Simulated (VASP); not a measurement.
Crystal: Re.

```
Re
1.0
     4.36469    0.00000    0.00000
    -2.18234    3.77993    0.00000
     0.00000    0.00000    2.67555
Re
3
Direct
  0.00000 0.00000 0.00000
  0.33333 0.66667 0.50000
  0.66667 0.33333 0.50000
```

This isn't the form of Re at room conditions, which is hcp.

```yaml
Program: VASP 6.6.1
Task: relaxation of cell and atoms
Functional: LDA
Potentials_or_basis: VASP PAW LDA potentials, release 64 (Re)
Cutoff: 600 eV
k_mesh: 8 × 8 × 12
Occupations: fermi-dirac, width 0.1 eV
Spin: no spin polarisation
```

At the start: pressure -3.3 GPa; volume 14.71 Å³/atom.

Where does the relaxation end?

Over 6 steps the energy falls by 9.7 meV/atom and the volume is 14.60 Å³/atom (-0.8 %); space group P6/mmm (No. 191, to 0.1 Å) before and after.

The path:
```tsv
step	energy change (eV)	largest force (eV/Å)	pressure (GPa)	volume (Å³)
1	0.0000	0.0000	-3.32	44.14
2	0.1104	0.0000	17.64	42.18
3	-0.0252	0.0000	2.21	43.55
4	-0.0252	0.0000	2.44	43.53
5	-0.0109	0.0000	-4.81	44.42
6	-0.0291	0.0000	0.03	43.81
```

Final structure:
```yaml
crystal:
  lattice:
    - [4.32049, 0.00000, 0.00000]
    - [-2.16024, 3.74165, 0.00000]
    - [0.00000, 0.00000, 2.70993]
  atoms:
    - { symbol: Re, position: [0.00000, 0.00000, 0.00000] }
    - { symbol: Re, position: [0.33333, 0.66667, 0.50000] }
    - { symbol: Re, position: [0.66667, 0.33333, 0.50000] }
```

Caveat: the highest band is partly filled, so the run has too few bands.

Run time: the LDA cell relaxation behind this (3 atoms in its input) took 2.4 min of wall time on one MPI rank of Intel Xeon 8481C. Command: `mpirun -np 1 vasp_std > vasp.out`. The host was shared with other jobs.
